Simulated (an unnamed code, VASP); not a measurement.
# One calculation of InGa2As3, two programs

File INCAR:

```
SYSTEM = InGa2As3
PREC = Accurate
ENCUT = 500
EDIFF = 1E-7
ISMEAR = 0
SIGMA = 0.1
LREAL = .FALSE.
LASPH = .TRUE.
NELM = 120
ALGO = Normal
ISIF = 3
LWAVE = .FALSE.
LCHARG = .FALSE.
GGA = PE
IBRION = 2
NSW = 80
EDIFFG = -0.05
GGA_COMPAT = .FALSE.
NELMIN = 4
```

File KPOINTS:

```
regular mesh
0
G
  4 4 4
  0 0 0
```

File POSCAR:

```
InGa2As3
1.0
    5.7673368069     -3.3267759550      0.0000000000
    5.7673368069      3.3267759550      0.0000000000
    0.0000000000      0.0000000000      6.2134587772
In Ga As
2 4 6
Direct
    0.3253743407      0.6746256593      0.9897954410
    0.6746256593      0.3253743407      0.4897954410
    0.0070223906      0.3338071183      0.9925887728
    0.6661928817      0.9929776094      0.9925887728
    0.9929776094      0.6661928817      0.4925887728
    0.3338071183      0.0070223906      0.4925887728
    0.0264035200      0.3337100341      0.3590241573
    0.6662899659      0.9735964800      0.3590241573
    0.9735964800      0.6662899659      0.8590241573
    0.3337100341      0.0264035200      0.8590241573
    0.3077705045      0.6922294955      0.3949796987
    0.6922294955      0.3077705045      0.8949796987
```

Input for the unnamed code:

```yaml
crystal:
  lattice:
    - [5.7673368069, -3.326775955, 0.0]
    - [5.7673368069, 3.326775955, 0.0]
    - [0.0, 0.0, 6.2134587772]
  atoms:
    - { symbol: In, position: [0.3253743407, 0.6746256593, 0.989795441] }
    - { symbol: In, position: [0.6746256593, 0.3253743407, 0.489795441] }
    - { symbol: Ga, position: [0.0070223906, 0.3338071183, 0.9925887728] }
    - { symbol: Ga, position: [0.6661928817, 0.9929776094, 0.9925887728] }
    - { symbol: Ga, position: [0.9929776094, 0.6661928817, 0.4925887728] }
    - { symbol: Ga, position: [0.3338071183, 0.0070223906, 0.4925887728] }
    - { symbol: As, position: [0.02640352, 0.3337100341, 0.3590241573] }
    - { symbol: As, position: [0.6662899659, 0.97359648, 0.3590241573] }
    - { symbol: As, position: [0.97359648, 0.6662899659, 0.8590241573] }
    - { symbol: As, position: [0.3337100341, 0.02640352, 0.8590241573] }
    - { symbol: As, position: [0.3077705045, 0.6922294955, 0.3949796987] }
    - { symbol: As, position: [0.6922294955, 0.3077705045, 0.8949796987] }
basis:
  ecutwfc: 420
kpoints:
  mp_grid: { grid: [4, 4, 4] }
hamiltonian:
  xc: pbe
scf:
  occupations: { method: gaussian, width: 0.1 }
output:
  forces: true
  stress: true
  eigenvalues: true
relax:
  adjacent_minimum: "off"
  f_tol: 0.05
  max_steps: 60
  cell: { stress_tol: 0.5 }
```

Alike in both runs: task relaxation of cell and atoms; functional PBE; k mesh 4 × 4 × 4; occupations gaussian, width 0.1 eV; no spin polarisation.

```csv
,VASP,unnamed code
version,VASP 6.6.1,unnamed code
potentials or method,"VASP PAW PBE potentials, release 64 (In_d, Ga_d, As), cutoff 500 eV","scalar-relativistic, plane waves, PAW"
valence electrons in the cell,108,168
```

|  | VASP | unnamed code | unnamed code less VASP |
| --- | --- | --- | --- |
| relaxed volume (Å³/atom) | 25.54 | 25.42 | -0.119 |
| relaxed cell length with the largest relative difference (Å) | 6.837 | 6.820 | -0.0171 |

VASP's potentials hold 108 valence electrons a cell and the unnamed code's 168, so a difference there can come from the potentials and not from the codes.

Noted on VASP's run: the volume moved by over 15 %.

Run times:

- unnamed code: 266 s of wall time on 2 threads of an Arm Neoverse V1, started by `dft run input.yaml --threads 2 --pin off --max-ram 5120MiB --backend cpu --events-out ev --progress --plain --runs-dir out`.

Each run was timed once on a host shared with other jobs, which can slow it. The unnamed code's time covers its whole relaxation, of 7 steps. The unnamed code was a development build.
